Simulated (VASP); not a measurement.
# Ga2HN2 in VASP: notebook

Runs on Ga2HN2. Level: PBE+D3(BJ). Tasks: single point.

All numbers are computed with VASP 6.6.1; they aren't measurements. Logs are shortened: lines on timing, memory, paths and dates and some standing lists are left out, and cuts for length are marked.

## Step 1: The cell of the first run

The cell holds a slab with vacuum, 10 atoms: a = 6.413 Å, b = 6.413 Å, c = 18.000 Å, α = 90.00°, β = 90.00°, γ = 120.00°.

## Step 2: Single point, PBE+D3(BJ)

Input file INCAR:

```
SYSTEM = Ga2HN2
ALGO = Normal
DIPOL = 0.5 0.5 0.234
EDIFF = 1E-6
ENCUT = 520
GGA = PE
GGA_COMPAT = .False.
IDIPOL = 3
ISIF = 2
ISMEAR = 0
IVDW = 12
LASPH = .True.
LCHARG = .False.
LDIPOL = .True.
LREAL = .False.
LWAVE = .False.
NBANDS = 48
NELM = 120
NELMDL = -8
PREC = Accurate
SIGMA = 0.05
```

Input file KPOINTS:

```
k-points
0
Gamma
  6 6 1
  0 0 0
```

Input file POSCAR:

```
Ga2HN2
1.0
    6.4131457415     -0.0000000001      0.0000000000
   -3.2065728707      5.5539471303      0.0000000000
    0.0000000000      0.0000000000     18.0000000000
Ga N H
4 4 2
Direct
    0.1666666667      0.3333333333      0.2222222222
    0.1666666667      0.8333333333      0.2222222222
    0.6666666667      0.3333333333      0.2222222222
    0.6666666667      0.8333333333      0.2222222222
    0.3333333333      0.1666666667      0.2222222222
    0.3333333333      0.6666666667      0.2222222222
    0.8333333333      0.1666666667      0.2222222222
    0.8333333333      0.6666666667      0.2222222222
    0.9242514125      0.9242515048      0.2827777778
    0.5757485875      0.5757484952      0.2827777778
```

Potentials or basis: VASP PAW PBE potentials, release 64 (Ga_d, N, H).

The run is started by

```
$ cat potpaw_PBE.64/Ga_d/POTCAR potpaw_PBE.64/N/POTCAR potpaw_PBE.64/H/POTCAR > POTCAR
$ mpirun -np 1 vasp_std > vasp.out
```

OUTCAR:

```text
SYSTEM = Ga2HN2
   EDIFF = 1E-6
   ENCUT = 520
   GGA = PE
   ISIF = 2
   ISMEAR = 0
   IVDW = 12
   LASPH = .True.
   LREAL = .False.
   NELM = 120
   NELMDL = -8
   PREC = Accurate
 IVDW          = 12

 ion  position               nearest neighbor table
   1  0.167  0.333  0.222-   5 1.85   6 1.85   7 1.85
   2  0.167  0.833  0.222-   6 1.85   5 1.85   8 1.85
   3  0.667  0.333  0.222-   7 1.85   8 1.85   5 1.85
   4  0.667  0.833  0.222-   9 1.81  10 1.81   8 1.85   7 1.85   6 1.85
   5  0.333  0.167  0.222-   1 1.85   2 1.85   3 1.85
   6  0.333  0.667  0.222-   2 1.85   1 1.85   4 1.85
   7  0.833  0.167  0.222-   3 1.85   4 1.85   1 1.85
   8  0.833  0.667  0.222-   4 1.85   3 1.85   2 1.85
   9  0.924  0.924  0.283-   4 1.81
  10  0.576  0.576  0.283-   4 1.81

  LATTYP: Found a hexagonal cell.
 ALAT       =     6.4131457415
 C/A-ratio  =     2.8067349045

  Lattice vectors:

 A1 = (   6.4131457415,  -0.0000000001,   0.0000000000)
 A2 = (  -3.2065728707,   5.5539471303,   0.0000000000)
 A3 = (   0.0000000000,   0.0000000000,  18.0000000000)

Analysis of symmetry for initial positions (statically):
=====================================================================
 Subroutine PRICEL returns:
 Original cell was already a primitive cell.

 Routine SETGRP: Setting up the symmetry group for a
 hexagonal supercell.

 Subroutine GETGRP returns: Found  2 space group operations
 (whereof  1 operations were pure point group operations)
 out of a pool of 24 trial point group operations.

The static configuration has the point symmetry C_1 .
 The point group associated with its full space group is C_1h.

Analysis of symmetry for dynamics (positions and initial velocities):
=====================================================================
 Subroutine PRICEL returns:
 Original cell was already a primitive cell.

 Routine SETGRP: Setting up the symmetry group for a
 hexagonal supercell.

 Subroutine GETGRP returns: Found  2 space group operations
 (whereof  1 operations were pure point group operations)
 out of a pool of 24 trial point group operations.

The dynamic configuration has the point symmetry C_1 .
 The point group associated with its full space group is C_1h.

 Subroutine INISYM returns: Found  2 space group operations
 (whereof  1 operations are pure point group operations),
 and found     1 'primitive' translations

[... 114 lines left out ...]
   EFERMI_NEDOS =   21; number of points for ismear=-14 and -15
   IALGO  =     38    algorithm
   IMIX   =      4    mixing-type and parameters
     AMIX     =   0.40;   BMIX     =  1.00
     AMIX_MAG =   1.60;   BMIX_MAG =  1.00
  volume/ion in A,a.u.               =      64.11       432.66
  Fermi-wavevector in a.u.,A,eV,Ry     =   0.797083  1.506269  8.644346  0.635342
  Thomas-Fermi vector in A             =   1.903732
   LORBIT       =      0    0 simple, 1 ext, 2 COOP (PROOUT), +10 PAW based schemes
   GGA     = PE    functional components
   LHFCALC =     F    Hartree Fock is set to
   AEXX    =    0.0000 exact exchange contribution
   IVDW    =    12    specifies the selected vdW correction
   LEPSILON=     F    determine dielectric tensor
   LRPA    =     F    only Hartree local field effects (RPA)
 non-spin polarized calculation
 Gauss-broadening in eV      SIGMA  =   0.05
  energy-cutoff  :      520.00
  volume of cell :      641.13
 maximum number of plane-waves:     17274
   NGX = 23   NGY = 23   NGZ = 67

 dipolmoment           0.000000      0.000000     -0.002156 electrons x Angstroem

 number of electron      73.9999969 magnetization

 dipolmoment           0.000000      0.000000      0.092480 electrons x Angstroem

 Free energy of the ion-electron system (eV)
  ---------------------------------------------------
  ext. energy  EPLUGINS =         0.00000000
  ---------------------------------------------------
  free energy    TOTEN  =       -46.97299165 eV

  energy without entropy =      -46.96470257  energy(sigma->0) =      -46.96884711

 E-fermi :  -2.4121     XC(G=0):  -2.5921

 val. band max:       -2.4228794409   @ k =   0.3333   0.1667   0.0000
 cond. band min:      -2.3784031283   @ k =  -0.1667   0.3333   0.0000
 fundamental gap:      0.0444763127
 Fermi energy:        -2.4120902797

 k-point     1 :       0.0000    0.0000    0.0000
  band No.  band energies     occupation
      1     -19.7053      2.00000
      2     -19.0024      2.00000
      3     -18.8003      2.00000
      4     -18.7135      2.00000
      5     -17.5163      2.00000
      6     -17.5073      2.00000
[... 652 lines left out ...]
     47       2.9478      0.00000
     48       2.9834      0.00000

------------------------ aborting loop because EDIFF is reached ----------------------------------------

 vacuum level on the upper side and lower side of the slab       (xc-potential included)         0.161        -0.239

 Edisp (eV)   -0.83512

 E8    (eV) :    -0.3396

  FORCE on cell =-STRESS in cart. coord.  units (eV):
  Direction    XX          YY          ZZ          XY          YZ          ZX
  --------------------------------------------------------------------------------------
  -------------------------------------------------------------------------------------
  Total       6.67311     6.10428     1.75406    -0.49262     0.08798    -0.15239
  in kB      16.67606    15.25457     4.38338    -1.23105     0.21986    -0.38081
  external pressure =       12.10 kB  Pullay stress =        0.00 kB

 VOLUME and BASIS-vectors are now :
 -----------------------------------------------------------------------------
  energy-cutoff  :      520.00
  volume of cell :      641.13
      direct lattice vectors                 reciprocal lattice vectors
     6.413145742 -0.000000000  0.000000000     0.155929717  0.090026064  0.000000000
    -3.206572871  5.553947130  0.000000000     0.000000000  0.180052128  0.000000000
     0.000000000  0.000000000 18.000000000     0.000000000  0.000000000  0.055555556

 POSITION                                       TOTAL-FORCE (eV/Angst)
 -----------------------------------------------------------------------------------
      0.00000      1.85132      4.00000         0.272520     -0.157339      0.228141
     -1.60329      4.62829      4.00000         0.578839      0.581282     -0.186129
      3.20657      1.85132      4.00000        -0.213986     -0.791930     -0.186129
      1.60329      4.62829      4.00000        -0.956351      0.552149      0.413890
      1.60329      0.92566      4.00000         0.092714     -0.053528     -0.199220
     -0.00000      3.70263      4.00000        -0.620022     -0.036100     -0.337993
      4.80986      0.92566      4.00000        -0.278747      0.555005     -0.337993
      3.20657      3.70263      4.00000         1.264578     -0.730104     -1.079787
      2.96368      5.13324      5.09000         0.109677      0.351097      0.842610
      1.84618      3.19768      5.09000        -0.249221     -0.270532      0.842610
 -----------------------------------------------------------------------------------
    total drift:                                0.000157      0.000172      0.002184

  FREE ENERGIE OF THE ION-ELECTRON SYSTEM (eV)
  ---------------------------------------------------
  free  energy   TOTEN  =       -47.8081071960 eV

  energy  without entropy=      -47.7998181131  energy(sigma->0) =      -47.80396265

 vacuum level on the upper side and lower side of the slab         1.805         1.339
```

OSZICAR:

```text
N       E                     dE             d eps       ncg     rms          rms(c)
DAV:   1     0.595535564872E+03    0.59554E+03   -0.32127E+04  1440   0.139E+03
DAV:   2     0.649412711116E+02   -0.53059E+03   -0.51403E+03  1592   0.328E+02
DAV:   3    -0.494629450858E+02   -0.11440E+03   -0.11302E+03  1688   0.146E+02
[... 22 lines left out ...]
DAV:  26    -0.469729778928E+02   -0.30464E-04   -0.17505E-06  1032   0.537E-03    0.673E-04
DAV:  27    -0.469729864267E+02   -0.85339E-05   -0.44174E-07  1072   0.469E-03    0.340E-04
DAV:  28    -0.469729902534E+02   -0.38267E-05   -0.22109E-07  1056   0.295E-03    0.150E-04
DAV:  29    -0.469729912556E+02   -0.10021E-05   -0.54813E-08  1112   0.277E-03    0.205E-04
DAV:  30    -0.469729916545E+02   -0.39892E-06   -0.28454E-08  1064   0.155E-03
   1 F= -.47808107E+02 E0= -.47803963E+02  d E =-.828908E-02
```

stdout:

```text
POSCAR found type information on POSCAR GaN H
 POSCAR found :  3 types and      10 ions
 scaLAPACK will be used
 LDA part: xc-table for (Slater+PW92), standard interpolation
 POSCAR, INCAR and KPOINTS ok, starting setup
 FFT: planning ... GRIDC
 FFT: planning ... GRID_SOFT
 FFT: planning ... GRID
 WAVECAR not read
 entering main loop
```

It took 23 min on 1 thread of Oxide Virtual Turin-like, shared host; peak memory 0.79 GiB.

Results:

```yaml
Free_energy: -47.8081 eV
Largest_force: 1.816 eV/Å
Band_gap_on_the_k_mesh: zero (bands 37 and 38 overlap by 1.04 eV)
Dispersion_energy_per_atom: -0.084 eV
```

Forces on the atoms (eV/Å):
```
Ga   0.273 -0.157  0.228
Ga   0.579  0.581 -0.186
Ga  -0.214 -0.792 -0.186
Ga  -0.956  0.552  0.414
N    0.093 -0.054 -0.199
N   -0.620 -0.036 -0.338
N   -0.279  0.555 -0.338
N    1.265 -0.730 -1.080
H    0.110  0.351  0.843
H   -0.249 -0.271  0.843
```

Levels at points of the mesh, in eV from the Fermi level:
```
           k point  band 34  band 35  band 36  band 37  band 38  band 39  band 40  band 41
(0.00, 0.00, 0.00)    -2.14    -2.13    -2.00    -1.00    -0.75     1.60     3.06     3.13
(0.50, 0.00, 0.00)    -2.94    -2.48    -2.16    -0.16     0.40     2.73     2.86     3.39
(0.50, 0.50, 0.00)    -3.06    -2.34    -2.33     0.18     0.36     2.43     2.91     3.55
```

## Step 3: Single point, PBE+D3(BJ)

Input file INCAR:

```
PREC = Accurate
ENCUT = 520
EDIFF = 1E-6
ISMEAR = 0
SIGMA = 0.05
LREAL = F
LASPH = T
NELM = 120
ALGO = Normal
ISIF = 2
LWAVE = F
LCHARG = F
LDIPOL = T
IDIPOL = 3
DIPOL = 0.5 0.5 0.241
GGA = PE
IVDW = 12
NBANDS = 48
GGA_COMPAT = F
NELMDL = -8
```

Input file KPOINTS:

```
regular mesh
0
Gamma
  6 6 1
```

Changes to POSCAR since step 2:

```diff
@@ -16,3 +16,3 @@
     0.8333333333      0.6666666667      0.2222222222
-    0.9242514125      0.9242515048      0.2827777778
-    0.5757485875      0.5757484952      0.2827777778
+    0.9242514125      0.9242515048      0.3183333333
+    0.5757485875      0.5757484952      0.3183333333
```

Potentials or basis: VASP PAW PBE potentials, release 64 (Ga_d, N, H).

The run is started by

```
$ cat potpaw_PBE.64/Ga_d/POTCAR potpaw_PBE.64/N/POTCAR potpaw_PBE.64/H/POTCAR > POTCAR
$ mpirun -np 1 vasp_std > vasp.out
```

Run time: 19 min. Hardware: 1 thread of Oxide Virtual Turin-like, shared host; peak memory 0.78 GiB.

The run converged. Its results:

* Free energy: -48.3088 eV
* Largest force: 1.355 eV/Å
* Band gap on the k mesh: zero (bands 37 and 38 overlap by 0.15 eV)
* Dispersion energy per atom: -0.088 eV

Forces in eV/Å, atoms in the order of the input:
```
Ga   0.070 -0.041  0.299
Ga   0.011  0.087  0.042
Ga  -0.070 -0.054  0.042
Ga  -0.016  0.009  0.823
N    0.115 -0.066 -0.113
N   -0.166 -0.017 -0.206
N   -0.068  0.152 -0.206
N    0.721 -0.416 -1.069
H   -0.684 -0.495  0.194
H    0.086  0.840  0.194
```

Levels at points of the mesh, in eV from the Fermi level:
```tsv
k point	band 35	band 36	band 37	band 38	band 39	band 40
(0.00, 0.00, 0.00)	-1.25	-1.24	-0.58	-0.15	2.05	3.85
(0.50, 0.00, 0.00)	-1.60	-1.40	-0.08	0.30	3.55	3.65
(0.50, 0.50, 0.00)	-1.57	-1.54	-0.02	0.38	3.28	3.70
```

## Step 4: Single point, PBE+D3(BJ)

Input file INCAR:

```
PREC = Accurate
ENCUT = 520
EDIFF = 1E-6
ISMEAR = 0
SIGMA = 0.05
LREAL = False
LASPH = True
NELM = 120
ALGO = Normal
ISIF = 2
LWAVE = False
LCHARG = False
LDIPOL = True
IDIPOL = 3
DIPOL = 0.5 0.5 0.227
GGA = PE
IVDW = 12
NBANDS = 48
GGA_COMPAT = False
NELMDL = -8
```

Input file KPOINTS:

```
Automatic mesh
0
Gamma
  6 6 1
```

Changes to POSCAR since step 3:

```diff
@@ -16,3 +16,3 @@
     0.8333333333      0.6666666667      0.2222222222
-    0.9242514125      0.9242515048      0.3183333333
-    0.5757485875      0.5757484952      0.3183333333
+    0.8420764735      0.8420765222      0.2472222222
+    0.6579235265      0.6579234778      0.2472222222
```

The run is started by

```
$ cat potpaw_PBE.64/Ga_d/POTCAR potpaw_PBE.64/N/POTCAR potpaw_PBE.64/H/POTCAR > POTCAR
$ mpirun -np 1 vasp_std > vasp.out
```

It took 17 min on 1 thread of Oxide Virtual Turin-like, shared host; peak memory 0.79 GiB.

It converged, with:

| Item | Value |
| --- | --- |
| Free energy | -40.6263 eV |
| Largest force | 25.211 eV/Å |
| Band gap on the k mesh | zero (bands 37 and 38 overlap by 0.60 eV) |
| Dispersion energy per atom | -0.084 eV |

Forces in eV/Å, atoms in the order of the input:
```
Ga   -0.008   0.005  -0.044
Ga    2.276   0.899  -0.653
Ga    0.359  -2.421  -0.653
Ga  -20.502  11.837  -8.668
N    -0.166   0.096   0.210
N    -0.568  -0.049  -0.385
N    -0.242   0.517  -0.385
N     3.941  -2.275  -1.968
H    11.981   3.535   6.273
H     2.929 -12.143   6.273
```

Levels at points of the mesh, in eV from the Fermi level:
```tsv
k point	band 33	band 34	band 35	band 36	band 37	band 38	band 39	band 40	band 41	band 42
(0.00, 0.00, 0.00)	-3.64	-3.61	-3.30	-3.24	-1.75	-0.39	0.37	1.57	1.62	1.76
(0.50, 0.00, 0.00)	-4.61	-4.21	-3.79	-3.37	-0.71	0.97	1.08	1.58	1.94	2.35
(0.50, 0.50, 0.00)	-4.65	-4.38	-3.83	-3.32	0.21	0.99	1.35	1.46	2.18	2.40
```

## Step 5: Summary

```csv
cell,gap on the mesh (eV),largest force (eV/Å)
"as given, atomic positions A",none,1.82
"as given, atomic positions B",none,1.36
"as given, atomic positions C",none,25.21
```

Alike in all rows: task single point; level PBE+D3(BJ); potentials or basis VASP PAW PBE potentials, release 64 (Ga_d, N, H); no spin polarisation; k mesh 6 × 6 × 1; cutoff (eV) 520; smearing gaussian 0.05 eV.

Total energies depend on the potentials used, so only differences within one code and one set of settings carry meaning.

The gap in the log of VASP goes by the Fermi energy; the results here count the filled bands.